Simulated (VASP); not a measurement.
Runs of VASP 6.6.1 on EuZn3. The structure is that of space group Pm-3m (No. 221), or close to it. The cells are those of the table. 

```csv
cell,gap on the mesh (eV),pressure (GPa),moment (μB)
"a = 4.390 Å, 4 atoms",none,2.6,7.56
"a = 4.473 Å, 4 atoms",none,0.3,7.56
"a = 4.443 Å, 4 atoms",none,1.1,7.56
"a = 4.413 Å, 4 atoms",none,(a),7.56
```

Alike in all rows: task single point; level PBE+U; potentials or basis VASP PAW PBE potentials, release 64 (Eu, Zn); spin collinear, ferromagnetic start; Eu f U = 6.0 eV; k mesh 6 × 6 × 6; cutoff (eV) 520; smearing gaussian 0.05 eV.

**Question.** Fill in the values left out.

**Answer.** (a) 1.9.

Caveats: spin-orbit coupling is left out, which moves the levels of the heavy elements.

A k mesh can miss the band edges, and the runs leave out spin-orbit coupling on Eu.

A gap of «none» marks levels without a gap at the run's occupations.

Run times: 4 timed runs behind this (PBE+U single point; inputs of 4 atoms) took 93 s to 3.1 min of wall time each, on one MPI rank of Intel Xeon 6975P-C (Granite Rapids). Launch command: `mpirun -np 1 vasp_std > vasp.out`. The hosts were shared with other jobs.
